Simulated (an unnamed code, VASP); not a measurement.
Al in VASP and in the unnamed code

```
Al
1.0
     2.70757    0.00000    0.00000
    -1.35378    2.34482    0.00000
     0.00000    0.00000    4.40545
Al
2
Direct
  0.66667 0.33333 0.75000
  0.33333 0.66667 0.25000
```

Alike in both runs: task single point; functional PBEsol; k mesh 24 × 24 × 14; occupations gaussian, width 0.15 eV; no spin polarisation.

|  | VASP | unnamed code |
| --- | --- | --- |
| version | VASP 6.6.1 | unnamed code |
| potentials or method | VASP PAW PBE potentials, release 64 (Al) | scalar-relativistic, plane waves, PAW |
| plane-wave cutoff (eV) | 500 | 420 |
| valence electrons in the cell | 6 | 6 |

VASP gave:

| Quantity | Value |
| --- | --- |
| gap on the k mesh at the Fermi level (eV) | none |
| pressure (GPa) | 17.1 |
| traceless stress, the component that is largest in VASP (GPa) | 1.07 |

**Question.** Estimate the unnamed code's values.

**Answer.** gap on the k mesh at the Fermi level (eV): none; pressure (GPa): 17.0; traceless stress, the component that is largest in VASP (GPa): 1.07.

VASP's potentials were made for PBE, not for PBEsol. A gap of «none» marks a metal or a gap that the smearing closes.

Run times:

- unnamed code: 6 s of wall time on 2 threads of an AMD EPYC (Zen 3), started by `dft run input.yaml --threads 2 --pin off --max-ram 5120MiB --backend cpu --events-out ev --progress --plain --runs-dir out`.

Each time is that of a single run on a host shared with other jobs, which can slow it. A run may also have computed things that aren't shown. The unnamed code was a development build.
